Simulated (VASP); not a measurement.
**Na2N: single point with PBE**

Na2N:

```
Na N
1.0
     4.68024    0.00000    0.00000
    -2.34012    4.05320    0.00000
     0.00000    0.00000    5.81081
Na N
4 2
Cartesian
  0.0000 2.7021 4.3581
  0.0000 0.0000 0.0000
  0.0000 0.0000 2.9054
  2.3401 1.3511 1.4527
  2.3401 1.3511 4.3581
  0.0000 2.7021 1.4527
```

The cell was generated, and may not be a known phase.

```json
{
 "Program": "VASP 6.6.1",
 "Task": "single point",
 "Functional": "PBE",
 "Potentials or basis": "VASP PAW PBE potentials, release 64 (Na_pv, N)",
 "Cutoff": "600 eV",
 "k mesh": "6 × 6 × 4",
 "Occupations": "gaussian, width 0.1 eV",
 "Spin": "no spin polarisation",
 "Dipole correction": "no",
 "Further INCAR settings": "ALGO = Normal; EDIFF = 1e-06; NBANDS = 28"
}
```

```
Pressure               : -5.8 GPa
Band gap on the k mesh : zero (bands 19 and 20 overlap by 0.40 eV)
```

Stress tensor (GPa, compression positive):
```
-7.48  0.00  0.00
 0.00 -7.48  0.00
 0.00  0.00 -2.51
```

Levels at points of the mesh, in eV from the Fermi level:
```csv
k point,band 15,band 16,band 17,band 18,band 19,band 20,band 21,band 22,band 23,band 24
"(0.00, 0.00, 0.00)",-1.36,-0.37,-0.37,0.01,0.01,0.38,0.69,4.04,6.68,6.89
"(0.50, 0.00, 0.00)",-1.66,-0.78,-0.69,-0.67,-0.19,0.06,3.66,4.06,6.03,6.15
"(0.00, 0.00, 0.50)",-0.96,-0.96,-0.18,-0.18,-0.18,-0.18,2.65,2.65,7.12,7.12
"(0.50, 0.00, 0.50)",-1.60,-1.60,-0.34,-0.34,-0.05,-0.05,3.77,3.77,5.84,5.84
```

Run time: 96 s on 1 thread of Intel Xeon 8481C, on a shared host, peak memory 0.28 GiB.

Caveat: the cell stands under tension.
